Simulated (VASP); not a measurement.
# Hg (I4/mmm) in VASP: a series of runs

Runs on Hg. Level: PBE. Tasks: single point, relaxation of volume and atoms at fixed shape.

Everything below comes from runs of VASP 6.6.1. Logs are shortened: lines on timing, memory, paths and dates and some standing lists are left out, and cuts for length are marked.

### 1 The cell of the first run

Symmetry: I4/mmm, No. 139, tetragonal system. Conventional cell: a = 3.671 Å, b = 3.671 Å, c = 3.749 Å, α = 90.00°, β = 90.00°, γ = 90.00°. Hg (site symmetry 4/mmm) has 14 Hg at 3.20 to 3.75 Å within 4.2 Å.

### 2 Single point, PBE

File INCAR:

```
ALGO     = Normal         # electronic algorithm
EDIFF    = 1E-6           # SCF threshold, eV
ENCUT    = 500            # plane-wave cutoff, eV
GGA      = PE             # functional
GGA_COMPAT= F            
ISIF     = 2              # what is computed and relaxed
ISMEAR   = 1              # smearing method
LASPH    = T              # aspherical terms in the spheres
LCHARG   = F              # write CHGCAR
LREAL    = F              # projectors in reciprocal space
LWAVE    = F              # write WAVECAR
NBANDS   = 12             # bands
NELM     = 120            # most SCF steps
PREC     = Accurate       # precision mode
SIGMA    = 0.05           # smearing width, eV
```

File KPOINTS:

```
Automatic mesh
0
Gamma
  5 5 5
  0.5 0.5 0.5
```

File POSCAR:

```
Hg
1.0
   -1.8353631399      1.8353631399      1.8745874329
    1.8353631399     -1.8353631399      1.8745874329
    1.8353631399      1.8353631399     -1.8745874329
Hg
1
Direct
    0.5000000000      0.5000000000      0.0000000000
```

Potentials or basis: VASP PAW PBE potentials, release 64 (Hg).

On the command line:

```sh
> cat potpaw_PBE.64/Hg/POTCAR > POTCAR
> mpirun -np 1 vasp_std > vasp.out
```

OUTCAR:

```text
EDIFF = 1E-6
   ENCUT = 500
   GGA = PE
   ISIF = 2
   ISMEAR = 1
   LASPH = T
   LREAL = F
   NELM = 120
   PREC = Accurate

 ion  position               nearest neighbor table
   1  0.500  0.500  0.000-

  LATTYP: Found a body centered tetragonal cell.
 ALAT       =     3.6707262798
 C/A-ratio  =     1.0213714072

  Lattice vectors:

 A1 = (  -1.8353631399,   1.8353631399,   1.8745874329)
 A2 = (   1.8353631399,  -1.8353631399,   1.8745874329)
 A3 = (   1.8353631399,   1.8353631399,  -1.8745874329)

Analysis of symmetry for initial positions (statically):
=====================================================================
 Subroutine PRICEL returns:
 Original cell was already a primitive cell.

 Routine SETGRP: Setting up the symmetry group for a
 body centered tetragonal supercell.

 Subroutine GETGRP returns: Found 16 space group operations
 (whereof 16 operations were pure point group operations)
 out of a pool of 16 trial point group operations.

The static configuration has the point symmetry D_4h.

Analysis of symmetry for dynamics (positions and initial velocities):
=====================================================================
 Subroutine PRICEL returns:
 Original cell was already a primitive cell.

 Routine SETGRP: Setting up the symmetry group for a
 body centered tetragonal supercell.

 Subroutine GETGRP returns: Found 16 space group operations
 (whereof 16 operations were pure point group operations)
 out of a pool of 16 trial point group operations.

The dynamic configuration has the point symmetry D_4h.

 Subroutine INISYM returns: Found 16 space group operations
 (whereof 16 operations are pure point group operations),
 and found     1 'primitive' translations

----------------------------------------------------------------------------------------

                                     Primitive cell

  volume of cell :      25.2586

  direct lattice vectors                    reciprocal lattice vectors
    -1.835363140  1.835363140  1.874587433     0.000000000  0.272425652  0.266725356
     1.835363140 -1.835363140  1.874587433     0.272425652  0.000000000  0.266725356
     1.835363140  1.835363140 -1.874587433     0.272425652  0.272425652  0.000000000

  length of vectors
     3.201748546  3.201748546  3.201748546     0.381258641  0.381258641  0.385268052

  position of ions in fractional coordinates (direct lattice)
     0.500000000  0.500000000  0.000000000

  ion indices of the primitive-cell ions
   primitive index   ion index
                 1           1

----------------------------------------------------------------------------------------

 KPOINTS: Automatic mesh

Automatic generation of k-mesh.
 Grid dimensions read from file:
 generate k-points for:    5    5    5

 Generating k-lattice:

  Cartesian coordinates                     Fractional coordinates (reciprocal lattice)
     0.000000000  0.054485130  0.053345071     0.200000000 -0.000000000  0.000000000
     0.054485130  0.000000000  0.053345071    -0.000000000  0.200000000  0.000000000
     0.054485130  0.054485130  0.000000000     0.000000000  0.000000000  0.200000000

  Length of vectors
     0.076251728  0.076251728  0.077053610

  Shift w.r.t. Gamma in fractional coordinates (k-lattice)
     0.500000000  0.500000000  0.500000000

 Subroutine IBZKPT returns following result:
 ===========================================

 Found     18 irreducible k-points:

 Following reciprocal coordinates:
            Coordinates               Weight
  0.100000  0.100000  0.100000      8.000000
  0.300000  0.100000  0.100000     16.000000
 -0.100000  0.100000  0.100000      4.000000
  0.300000  0.300000  0.100000      8.000000
  0.500000  0.300000  0.100000      8.000000
 -0.300000  0.300000  0.100000      8.000000
[... 10 lines left out ...]
 -0.300000 -0.300000  0.300000      2.000000
  0.500000  0.500000  0.500000      1.000000
   k-points           NKPTS =     18   k-points in BZ     NKDIM =     18   number of bands    NBANDS=     12
   number of dos      NEDOS =    301   number of ions     NIONS =      1
   total plane-waves  NPLWV =  13824
   dimension x,y,z NGX =    24 NGY =   24 NGZ =   24
   dimension x,y,z NGXF=    48 NGYF=   48 NGZF=   48
   ions per type =               1
   NGX,Y,Z   is equivalent  to a cutoff of  12.46, 12.46, 12.46 a.u.
   NGXF,Y,Z  is equivalent  to a cutoff of  24.92, 24.92, 24.92 a.u.
 SYSTEM =  unknown system
   PREC   = accura    normal or accurate (medium, high low for compatibility)
   ISTART =      0    job   : 0-new  1-cont  2-samecut
   ICHARG =      2    charge: 1-file 2-atom 10-const
   ISPIN  =      1    spin polarized calculation?
   LNONCOLLINEAR =      F non collinear calculations
   LSORBIT =      F    spin-orbit coupling
   LASPH  =      T    aspherical Exc in radial PAW
   ENCUT  =  500.0 eV  36.75 Ry    6.06 a.u.   5.84  5.84  5.84*2*pi/ulx,y,z
   NELM   =    120;   NELMIN=  2; NELMDL= -5     # of ELM steps
   EDIFF  = 0.1E-05   stopping-criterion for ELM
   LREAL  =      F    real-space projection
   EDIFFG = 0.1E-04   stopping-criterion for IOM
   NSW    =      0    number of steps for IOM
   IBRION =     -1    ionic relax: 0-MD 1-quasi-New 2-CG
   NFREE  =      0    steps in history (QN), initial steepest desc. (CG)
   ISIF   =      2    stress and relaxation
   ISYM   =      2    0-nonsym 1-usesym 2-fastsym
   POTIM  = 0.5000    time-step for ionic-motion
   TEBEG  =    0.0;   TEEND  =   0.0 temperature during run
   PSTRESS=    0.0 pullay stress
   NELECT =      12.0000    total number of electrons
   NUPDOWN=      -1.0000    fix difference up-down
   EMIN   =  10.00;   EMAX   =-10.00  energy-range for DOS
   EFERMI =   0.00;   METHOD = LEGACY
   ISMEAR =     1;   SIGMA  =   0.05  broadening in eV -4-tet -1-fermi 0-gaus
   EFERMI_NEDOS =   21; number of points for ismear=-14 and -15
   IALGO  =     38    algorithm
   IMIX   =      4    mixing-type and parameters
     AMIX     =   0.40;   BMIX     =  1.00
     AMIX_MAG =   1.60;   BMIX_MAG =  1.00
  volume/ion in A,a.u.               =      25.26       170.45
  Fermi-wavevector in a.u.,A,eV,Ry     =   1.277415  2.413964 22.201838  1.631789
  Thomas-Fermi vector in A             =   2.410016
   LORBIT       =      0    0 simple, 1 ext, 2 COOP (PROOUT), +10 PAW based schemes
   GGA     = PE    functional components
   LHFCALC =     F    Hartree Fock is set to
   AEXX    =    0.0000 exact exchange contribution
   IVDW    =     0    specifies the selected vdW correction
   LEPSILON=     F    determine dielectric tensor
   LRPA    =     F    only Hartree local field effects (RPA)
 non-spin polarized calculation
 Methfessel and Paxton  Order N= 1 SIGMA  =   0.05
  energy-cutoff  :      500.00
  volume of cell :       25.26
 maximum number of plane-waves:       658
   NGX = 11   NGY = 11   NGZ = 11

 number of electron      12.0000003 magnetization

 Free energy of the ion-electron system (eV)
  ---------------------------------------------------
  ext. energy  EPLUGINS =         0.00000000
  ---------------------------------------------------
  free energy    TOTEN  =        -0.16236769 eV

  energy without entropy =       -0.16203204  energy(sigma->0) =       -0.16225581

 E-fermi :   1.9952     XC(G=0): -10.5142

 val. band max:        1.5967728997   @ k =   0.5000   0.5000   0.1000
 cond. band min:       2.0206580858   @ k =  -0.3000   0.5000   0.3000
 fundamental gap:      0.4238851862
 Fermi energy:         1.9952083388

 k-point     1 :       0.1000    0.1000    0.1000
  band No.  band energies     occupation
      1      -5.1098      2.00000
      2      -4.8732      2.00000
      3      -4.8394      2.00000
      4      -3.9953      2.00000
      5      -3.9756      2.00000
      6      -3.6878      2.00000
      7      10.1967      0.00000
      8      12.1602      0.00000
      9      12.3614      0.00000
     10      18.4539      0.00000
     11      19.7859      0.00000
     12      20.1140      0.00000

 k-point     2 :       0.3000    0.1000    0.1000
  band No.  band energies     occupation
      1      -5.1497      2.00000
      2      -5.0375      2.00000
      3      -3.9964      2.00000
      4      -3.9853      2.00000
      5      -3.9095      2.00000
      6      -0.8567      2.00000
      7       4.2113      0.00000
      8       9.1923      0.00000
      9      10.4912      0.00000
     10      19.4058      0.00000
     11      19.9801      0.00000
     12      22.3364      0.00000

 k-point     3 :      -0.1000    0.1000    0.1000
  band No.  band energies     occupation
      1      -5.7897      2.00000
      2      -4.7083      2.00000
      3      -4.6568      2.00000
      4      -4.6314      2.00000
      5      -4.0675      2.00000
      6      -3.8895      2.00000
      7      14.3567      0.00000
      8      15.1532      0.00000
      9      15.6010      0.00000
     10      15.7042      0.00000
     11      17.8055      0.00000
     12      17.9176      0.00000
[... 196 lines left out ...]
 k-point    17 :      -0.3000   -0.3000    0.3000
  band No.  band energies     occupation
      1      -4.8715      2.00000
      2      -4.7558      2.00000
      3      -4.1619      2.00000
      4      -4.1619      2.00000
      5      -3.9412      2.00000
      6      -1.3263      2.00000
      7       8.9499      0.00000
      8       9.0959      0.00000
      9       9.0959      0.00000
     10      12.8483      0.00000
     11      18.6063      0.00000
     12      23.1223      0.00000

 k-point    18 :       0.5000    0.5000    0.5000
  band No.  band energies     occupation
      1      -5.3356      2.00000
      2      -5.3354      2.00000
      3      -3.5240      2.00000
      4      -3.5067      2.00000
      5      -3.5067      2.00000
      6       4.9398      0.00000
      7       5.7310      0.00000
      8       6.1973      0.00000
      9       6.1973      0.00000
     10      11.8628      0.00000
     11      12.1488      0.00000
     12      24.7108      0.00000

------------------------ aborting loop because EDIFF is reached ----------------------------------------

  FORCE on cell =-STRESS in cart. coord.  units (eV):
  Direction    XX          YY          ZZ          XY          YZ          ZX
  --------------------------------------------------------------------------------------
  -------------------------------------------------------------------------------------
  Total        0.0649145      0.0649145     -0.0568430      0.0000000      0.0000000     -0.0000000
  in kB        4.1175858      4.1175858     -3.6056006      0.0000000      0.0000000     -0.0000000
  external PRESSURE =       1.5431904 kB  Pullay stress =       0.0000000 kB

 VOLUME and BASIS-vectors are now :
 -----------------------------------------------------------------------------
  energy-cutoff  :      500.00
  volume of cell :       25.26
      direct lattice vectors                 reciprocal lattice vectors
    -1.835363140  1.835363140  1.874587433     0.000000000  0.272425652  0.266725356
     1.835363140 -1.835363140  1.874587433     0.272425652  0.000000000  0.266725356
     1.835363140  1.835363140 -1.874587433     0.272425652  0.272425652  0.000000000

 POSITION                                       TOTAL-FORCE (eV/Angst)
 -----------------------------------------------------------------------------------
      0.00000      0.00000      1.87459         0.000000      0.000000     -0.000000
 -----------------------------------------------------------------------------------
    total drift:                               -0.000000      0.000000      0.000000

  FREE ENERGIE OF THE ION-ELECTRON SYSTEM (eV)
  ---------------------------------------------------
  free  energy   TOTEN  =        -0.1623676876 eV

  energy  without entropy=       -0.1620320413  energy(sigma->0) =       -0.16225581
```

Wall time 7.5 s (1 thread of Intel Xeon 8259CL, shared host); peak memory 0.14 GiB.

What came out:

```yaml
Free_energy: -0.1624 eV
Pressure: 0.2 GPa
Band_gap_on_the_k_mesh: zero (bands 6 and 7 overlap by 3.43 eV)
```

Levels at points of the mesh, in eV from the Fermi level:
| k point | band 3 | band 4 | band 5 | band 6 | band 7 | band 8 | band 9 | band 10 |
| --- | --- | --- | --- | --- | --- | --- | --- | --- |
| (0.50, 0.50, 0.50) | -5.52 | -5.50 | -5.50 | 2.94 | 3.74 | 4.20 | 4.20 | 9.87 |

Caveat: the k points lie up to 0.48 Å⁻¹ apart, too coarse for converged energies and pressures of a metal; spin-orbit coupling is left out, which moves the levels of the heavy elements.

### 3 Relaxation of volume and atoms at fixed shape, PBE

This run uses another cell than the first one, of 27.01 Å³/atom.

File INCAR:

```
SYSTEM = Hg
ALGO = Normal
EDIFF = 1E-7
EDIFFG = -0.01
ENCUT = 500
GGA = PE
GGA_COMPAT = .False.
IBRION = 2
ISIF = 8
ISMEAR = 1
LASPH = .True.
LCHARG = .False.
LREAL = .False.
LWAVE = .False.
NELM = 120
NELMIN = 4
NSW = 60
PREC = Accurate
SIGMA = 0.05
```

KPOINTS is that of step 2.

File POSCAR:

```
Hg
1.0
   -1.8767365000      1.8767365000      1.9168450000
    1.8767365000     -1.8767365000      1.9168450000
    1.8767365000      1.8767365000     -1.9168450000
Hg
1
Direct
    0.5000000000      0.5000000000      0.0000000000
```

Potentials or basis: VASP PAW PBE potentials, release 64 (Hg).

On the command line:

```sh
> cat potpaw_PBE.64/Hg/POTCAR > POTCAR
> mpirun -np 1 vasp_std > vasp.out
```

Run time: 18 s. Hardware: 1 thread of Intel Xeon 8259CL, shared host; peak memory 0.14 GiB.

The run converged. Its results:

```yaml
Free_energy: -0.1634 eV
Relaxed_volume: 25.36 Å³/atom
Relaxed_cell: a = 3.206 Å, b = 3.206 Å, c = 3.206 Å, α = 110.05°, β = 110.05°, γ = 108.32°
Space_group_after_relaxing_to_0.1_Å: Im-3m (No. 229)
Energy_gained_by_relaxing: 10.9 meV/atom
Ionic_steps: 3
Pressure_after_relaxing: 0.0 GPa
Band_gap_on_the_k_mesh: zero (bands 6 and 7 overlap by 3.39 eV)
```

Stress tensor (GPa, compression positive):
```
 0.24  0.00  0.00
 0.00  0.24  0.00
 0.00  0.00 -0.52
```

The path:
```tsv
step	energy change (eV)	largest force (eV/Å)	pressure (GPa)	volume (Å³)
1	0.0000	0.0000	-1.96	27.01
2	-0.0102	0.0000	-0.53	25.73
3	-0.0109	0.0000	-0.01	25.36
```

Final structure:
```xyz
1
Lattice="-1.8379 1.8379 1.8772 1.8379 -1.8379 1.8772 1.8379 1.8379 -1.8772" Properties=species:S:1:pos:R:3 pbc="T T T"
Hg    0.0000    0.0000    1.8772
```

Levels at points of the mesh, in eV from the Fermi level:
```csv
k point,band 3,band 4,band 5,band 6,band 7,band 8,band 9,band 10
"(0.50, 0.50, 0.50)",-5.51,-5.49,-5.49,2.92,3.74,4.21,4.21,9.85
```

Caveat: the k points lie up to 0.48 Å⁻¹ apart in the final cell, too coarse for converged energies and pressures of a metal; spin-orbit coupling is left out, which moves the levels of the heavy elements.

The gap in the log of VASP goes by the Fermi energy; the results here count the filled bands.